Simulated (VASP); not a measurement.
# Al3N4 in VASP: a series of runs

Al3N4 is run at these levels: LDA; tasks: single point.

All numbers are computed with VASP 6.6.1; they aren't measurements. Logs are shortened: lines on timing, memory, paths and dates and some standing lists are left out, and cuts for length are marked.

## Step 1: The cell of the first run

The cell holds a slab with vacuum, 14 atoms: a = 5.387 Å, b = 5.871 Å, c = 17.278 Å, α = 90.00°, β = 90.00°, γ = 117.31°.

## Step 2: Single point, LDA

INCAR reads:

```
SYSTEM = Al3N4
ALGO = Normal ; EDIFF = 1E-6
ENCUT = 1000 ; GGA = CA
GGA_COMPAT = .False. ; ISIF = 2
ISMEAR = -1 ; LASPH = .True.
LCHARG = .False. ; LREAL = .False.
LWAVE = .False. ; NBANDS = 42
NELM = 120 ; NELMDL = -8
PREC = Accurate ; SIGMA = 0.02
```

KPOINTS reads:

```
k-points
0
Gamma
  2 2 1
  0 0 0
```

POSCAR reads:

```
Al3N4
1.0
    5.3866780000      0.0000000000      0.0000000000
   -2.6933390000      5.2171280000      0.0000000000
    0.0000000000      0.0000000000     17.2778170000
Al N
6 8
Direct
    0.6666632013      0.0000000000      0.0578776821
    0.1621473875      0.4834652322      0.0766995043
    0.1223289509     -0.0130148235      0.1431199323
    0.6092319909      0.4693195183      0.1505745778
    0.6664444440     -0.0374918921      0.2151197689
    0.1522946696      0.4590073312      0.2368354752
    0.5164619876      0.6601524824      0.0581786461
    1.0370943979      0.1644774673      0.0680988808
    0.0100469519      0.6171594793      0.1581391908
    0.5249660821      0.1141049252      0.1444453313
    0.5049160295      0.6177536760      0.2240213564
    0.0345020400      0.1486450016      0.2350991448
    0.9690610043      0.6478276937      0.3416461698
    1.0845704514      0.6261490997      0.3889438116
```

Potentials or basis: VASP PAW LDA potentials, release 64 (Al, N_h).

On the command line:

```
$ cat potpaw_LDA.64/Al/POTCAR potpaw_LDA.64/N_h/POTCAR > POTCAR
$ mpirun -np 1 vasp_std > vasp.out
```

OUTCAR:

```text
SYSTEM = Al3N4
   EDIFF = 1E-6
   ENCUT = 1000
   GGA = CA
   ISIF = 2
   ISMEAR = -1
   LASPH = .True.
   LREAL = .False.
   NELM = 120
   NELMDL = -8
   PREC = Accurate

 ion  position               nearest neighbor table
   1  0.667  0.000  0.058-   7 1.78   8 1.78  10 1.93   5 2.73   2 2.89   3 2.89   2 3.02   3 3.25
                             4 3.32
   2  0.162  0.483  0.077-   8 1.68   7 1.73   9 1.96   4 2.76   6 2.77   1 2.89   1 3.02   3 3.05
                             4 3.21   3 3.27
   3  0.122  0.987  0.143-   8 1.85  10 1.94   9 1.99  12 2.02   5 2.70   4 2.85   1 2.89   4 3.03
                             2 3.05   6 3.15   5 3.25   1 3.25   2 3.27
   4  0.609  0.469  0.151-  11 1.77  10 1.92   9 1.93   7 2.14   2 2.76   3 2.85   6 2.85   5 2.98
                             3 3.03   2 3.21   6 3.31   5 3.32   1 3.32
   5  0.666  0.963  0.215-  12 1.80  11 1.81  10 1.87   3 2.70   1 2.73   6 2.91   4 2.98   6 3.01
                             3 3.25   4 3.32
   6  0.152  0.459  0.237-  12 1.63  11 1.70   9 1.99   2 2.77   4 2.85   5 2.91   5 3.01   3 3.15
                             4 3.31
   7  0.516  0.660  0.058-   2 1.73   1 1.78   4 2.14
   8  0.037  0.164  0.068-   2 1.68   1 1.78   3 1.85
   9  0.010  0.617  0.158-   4 1.93   2 1.96   3 1.99   6 1.99
  10  0.525  0.114  0.144-   5 1.87   4 1.92   1 1.93   3 1.94
  11  0.505  0.618  0.224-   6 1.70   4 1.77   5 1.81
  12  0.035  0.149  0.235-   6 1.63   5 1.80   3 2.02
  13  0.969  0.648  0.342-  14 1.07
  14  0.085  0.626  0.389-  13 1.07

  LATTYP: Found a base centered orthorhombic cell.
 ALAT       =     5.3866780000
 B/A-ratio  =     1.9370483998
 C/A-ratio  =     3.2075087837

  Lattice vectors:

 A1 = (   2.6933390000,  -5.2171280000,   0.0000000000)
 A2 = (   2.6933390000,   5.2171280000,   0.0000000000)
 A3 = (   0.0000000000,   0.0000000000,  17.2778170000)

Analysis of symmetry for initial positions (statically):
=====================================================================
 Subroutine PRICEL returns:
 Original cell was already a primitive cell.

 Routine SETGRP: Setting up the symmetry group for a
 base centered orthorhombic supercell.

 Subroutine GETGRP returns: Found  1 space group operations
 (whereof  1 operations were pure point group operations)
 out of a pool of  8 trial point group operations.

The static configuration has the point symmetry C_1 .

Analysis of symmetry for dynamics (positions and initial velocities):
=====================================================================
 Subroutine PRICEL returns:
 Original cell was already a primitive cell.

 Routine SETGRP: Setting up the symmetry group for a
 base centered orthorhombic supercell.

 Subroutine GETGRP returns: Found  1 space group operations
 (whereof  1 operations were pure point group operations)
 out of a pool of  8 trial point group operations.

The dynamic configuration has the point symmetry C_1 .

 Subroutine INISYM returns: Found  1 space group operations
 (whereof  1 operations are pure point group operations),
 and found     1 'primitive' translations

----------------------------------------------------------------------------------------

                                     Primitive cell

  volume of cell :     485.5583

  direct lattice vectors                    reciprocal lattice vectors
     5.386678000  0.000000000  0.000000000     0.185643174  0.095838170  0.000000000
    -2.693339000  5.217128000  0.000000000     0.000000000  0.191676340  0.000000000
     0.000000000  0.000000000 17.277817000     0.000000000  0.000000000  0.057877682

  length of vectors
     5.386678000  5.871328601 17.277817000     0.208921858  0.191676340  0.057877682

  position of ions in fractional coordinates (direct lattice)
     0.666663201  0.000000000  0.057877682
     0.162147387  0.483465232  0.076699504
     0.122328951  0.986985176  0.143119932
     0.609231991  0.469319518  0.150574578
     0.666444444  0.962508108  0.215119769
     0.152294670  0.459007331  0.236835475
[... 26 lines left out ...]
----------------------------------------------------------------------------------------

 KPOINTS: k-points

Automatic generation of k-mesh.
 Grid dimensions read from file:
 generate k-points for:    2    2    1

 Generating k-lattice:

  Cartesian coordinates                     Fractional coordinates (reciprocal lattice)
     0.092821587  0.047919085  0.000000000     0.500000000  0.000000000  0.000000000
     0.000000000  0.095838170  0.000000000     0.000000000  0.500000000  0.000000000
     0.000000000  0.000000000  0.057877682     0.000000000  0.000000000  1.000000000

  Length of vectors
     0.104460929  0.095838170  0.057877682

  Shift w.r.t. Gamma in fractional coordinates (k-lattice)
     0.000000000  0.000000000  0.000000000

 Subroutine IBZKPT returns following result:
 ===========================================

 Found      4 irreducible k-points:

 Following reciprocal coordinates:
            Coordinates               Weight
  0.000000  0.000000  0.000000      1.000000
  0.500000  0.000000  0.000000      1.000000
  0.500000  0.500000  0.000000      1.000000
  0.000000  0.500000  0.000000      1.000000
   k-points           NKPTS =      4   k-points in BZ     NKDIM =      4   number of bands    NBANDS=     42
   number of dos      NEDOS =    301   number of ions     NIONS =     14
   total plane-waves  NPLWV = 645120
   dimension x,y,z NGX =    56 NGY =   64 NGZ =  180
   dimension x,y,z NGXF=   112 NGYF=  128 NGZF=  360
   ions per type =               6   8
   NGX,Y,Z   is equivalent  to a cutoff of  17.28, 18.12, 17.32 a.u.
   NGXF,Y,Z  is equivalent  to a cutoff of  34.57, 36.24, 34.64 a.u.
 SYSTEM =  Al3N4
   PREC   = accura    normal or accurate (medium, high low for compatibility)
   ISTART =      0    job   : 0-new  1-cont  2-samecut
   ICHARG =      2    charge: 1-file 2-atom 10-const
   ISPIN  =      1    spin polarized calculation?
   LNONCOLLINEAR =      F non collinear calculations
   LSORBIT =      F    spin-orbit coupling
   LASPH  =      T    aspherical Exc in radial PAW
   ENCUT  = 1000.0 eV  73.50 Ry    8.57 a.u.  13.89 15.14 44.55*2*pi/ulx,y,z
   NELM   =    120;   NELMIN=  2; NELMDL= -8     # of ELM steps
   EDIFF  = 0.1E-05   stopping-criterion for ELM
   LREAL  =      F    real-space projection
   EDIFFG = 0.1E-04   stopping-criterion for IOM
   NSW    =      0    number of steps for IOM
   IBRION =     -1    ionic relax: 0-MD 1-quasi-New 2-CG
   NFREE  =      0    steps in history (QN), initial steepest desc. (CG)
   ISIF   =      2    stress and relaxation
   ISYM   =      2    0-nonsym 1-usesym 2-fastsym
   POTIM  = 0.5000    time-step for ionic-motion
   TEBEG  =    0.0;   TEEND  =   0.0 temperature during run
   PSTRESS=    0.0 pullay stress
   NELECT =      58.0000    total number of electrons
   NUPDOWN=      -1.0000    fix difference up-down
   EMIN   =  10.00;   EMAX   =-10.00  energy-range for DOS
   EFERMI =   0.00;   METHOD = LEGACY
   ISMEAR =    -1;   SIGMA  =   0.02  broadening in eV -4-tet -1-fermi 0-gaus
   EFERMI_NEDOS =   21; number of points for ismear=-14 and -15
   IALGO  =     38    algorithm
   IMIX   =      4    mixing-type and parameters
     AMIX     =   0.40;   BMIX     =  1.00
     AMIX_MAG =   1.60;   BMIX_MAG =  1.00
  volume/ion in A,a.u.               =      34.68       234.05
  Fermi-wavevector in a.u.,A,eV,Ry     =   0.806251  1.523594  8.844345  0.650041
  Thomas-Fermi vector in A             =   1.914649
   LORBIT       =      0    0 simple, 1 ext, 2 COOP (PROOUT), +10 PAW based schemes
   GGA     = CA    functional components
   LHFCALC =     F    Hartree Fock is set to
   AEXX    =    0.0000 exact exchange contribution
   IVDW    =     0    specifies the selected vdW correction
   LEPSILON=     F    determine dielectric tensor
   LRPA    =     F    only Hartree local field effects (RPA)
 non-spin polarized calculation
  energy-cutoff  :     1000.00
  volume of cell :      485.56
 maximum number of plane-waves:     34888
 NGX is ok and might be reduce to    56

 number of electron      58.0000000 magnetization

 Free energy of the ion-electron system (eV)
  ---------------------------------------------------
  ext. energy  EPLUGINS =         0.00000000
  ---------------------------------------------------
  free energy    TOTEN  =      -103.67586880 eV

  energy without entropy =     -103.67586880  energy(sigma->0) =     -103.67586880

 E-fermi :  -0.7022     XC(G=0):  -4.4455

 val. band max:       -1.1730309827   @ k =   0.5000   0.5000   0.0000
 cond. band min:      -0.2607908070   @ k =   0.0000   0.0000   0.0000
 fundamental gap:      0.9122401757
 Fermi energy:        -0.7022151954

 k-point     1 :       0.0000    0.0000    0.0000
  band No.  band energies     occupation
      1     -26.0792      2.00000
      2     -16.4469      2.00000
      3     -14.9166      2.00000
      4     -14.6071      2.00000
      5     -14.3266      2.00000
      6     -14.0228      2.00000
[... 165 lines left out ...]
     40       4.4860      0.00000
     41       4.7580      0.00000
 [bands above 41 left out]

------------------------ aborting loop because EDIFF is reached ----------------------------------------

  FORCE on cell =-STRESS in cart. coord.  units (eV):
  Direction    XX          YY          ZZ          XY          YZ          ZX
  --------------------------------------------------------------------------------------
  -------------------------------------------------------------------------------------
  Total        3.6049029      8.4953516      0.1787779     12.2358723      0.8447699     -0.4992198
  in kB       11.8949541     28.0317727      0.5899061     40.3742195      2.7874537     -1.6472556
  external PRESSURE =      13.5055443 kB  Pullay stress =       0.0000000 kB

 VOLUME and BASIS-vectors are now :
 -----------------------------------------------------------------------------
  energy-cutoff  :     1000.00
  volume of cell :      485.56
      direct lattice vectors                 reciprocal lattice vectors
     5.386678000  0.000000000  0.000000000     0.185643174  0.095838170  0.000000000
    -2.693339000  5.217128000  0.000000000     0.000000000  0.191676340  0.000000000
     0.000000000  0.000000000 17.277817000     0.000000000  0.000000000  0.057877682

 POSITION                                       TOTAL-FORCE (eV/Angst)
 -----------------------------------------------------------------------------------
      3.59110      0.00000      1.00000         0.195213     -0.932918      1.415158
     -0.42870      2.52230      1.32520        -1.142893      2.653760      1.320573
     -1.99934      5.14923      2.47280         1.521584     -0.347582      1.317703
      2.01770      2.44850      2.60160         2.069314      0.824965     -1.187181
      0.99756      5.02153      3.71680         0.071472     -0.321712      0.006883
     -0.41590      2.39470      4.09200        -2.078448      3.572931     -1.343913
      1.00400      3.44410      1.00520         1.237392      0.361593     -0.112126
     -0.24318      0.85810      1.17660        -0.035300     -2.954446     -0.878957
     -1.60810      3.21980      2.73230        -0.684667      0.230711     -0.981607
      2.52050      0.59530      2.49570        -1.722407      0.444084     -0.777845
      1.05600      3.22290      3.87060         0.722128      1.981276      1.397239
     -0.21450      0.77550      4.06200        -0.291631     -5.506348     -0.264310
      3.47520      3.37980      5.90290        -2.864349      0.410368     -3.924486
     -1.23088      3.26670      6.72010         3.002591     -0.416683      4.012869
 -----------------------------------------------------------------------------------
    total drift:                                0.000206     -0.000700     -0.000305

  FREE ENERGIE OF THE ION-ELECTRON SYSTEM (eV)
  ---------------------------------------------------
  free  energy   TOTEN  =      -103.6758688043 eV

  energy  without entropy=     -103.6758688042  energy(sigma->0) =     -103.67586880
```

Wall time 12 min (1 thread of Intel Xeon Platinum 8375C at 2.90GHz (Ice Lake), shared host); peak memory 0.84 GiB.

Results:

```yaml
Free_energy: -103.6759 eV
Largest_force: 5.520 eV/Å
Band_gap_on_the_k_mesh: 0.91 eV (least direct gap 0.93 eV)
```

Forces on the atoms (eV/Å):
```
Al   0.195 -0.933  1.415
Al  -1.143  2.654  1.321
Al   1.522 -0.348  1.318
Al   2.069  0.825 -1.187
Al   0.071 -0.322  0.007
Al  -2.078  3.573 -1.344
N    1.237  0.362 -0.112
N   -0.035 -2.954 -0.879
N   -0.685  0.231 -0.982
N   -1.722  0.444 -0.778
N    0.722  1.981  1.397
N   -0.292 -5.506 -0.264
N   -2.864  0.410 -3.924
N    3.003 -0.417  4.013
```

Caveat: the k points lie up to 0.66 Å⁻¹ apart; there is no dipole correction, which matters where the two faces differ.

(Continued in part 2 of 2.)
